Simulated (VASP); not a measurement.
# HgPt3: single point with LDA

HgPt3:

```xyz
4
Lattice="4.0726 0.0000 0.0000 0.0000 4.0726 0.0000 0.0000 0.0000 4.0726" Properties=species:S:1:pos:R:3 pbc="T T T"
Hg    0.0000    0.0000    0.0000
Pt    0.0000    2.0363    2.0363
Pt    2.0363    2.0363    0.0000
Pt    2.0363    0.0000    2.0363
```

| Item | Value |
| --- | --- |
| Program | VASP 6.6.1 |
| Task | single point |
| Functional | LDA |
| Potentials or basis | VASP PAW LDA potentials, release 64 (Hg, Pt) |
| Cutoff | 500 eV |
| k mesh | 4 × 4 × 4 |
| Occupations | gaussian, width 0.1 eV |
| Spin | no spin polarisation |

* Pressure: -14.2 GPa
* Band gap on the k mesh: zero (bands 21 and 22 overlap by 0.90 eV)

Levels at points of the mesh, in eV from the Fermi level:
```tsv
k point	band 19	band 20	band 21	band 22	band 23	band 24
(0.00, 0.00, 0.00)	0.61	0.61	0.61	1.43	1.43	1.43
(0.50, 0.00, 0.00)	-1.50	-1.20	-0.48	0.62	4.66	6.41
(0.50, 0.50, 0.00)	-1.26	-1.24	-0.19	0.36	1.68	1.68
(0.50, 0.50, 0.50)	-0.74	-0.74	0.11	0.22	0.22	0.22
```

It used 16 s of CPU time on 1 thread of Intel(R) Xeon(R) Processor (Emerald Rapids), on a shared host.

Caveat: the k points lie up to 0.39 Å⁻¹ apart, too coarse for converged energies and pressures of a metal; spin-orbit coupling is left out, which moves the levels of the heavy elements.
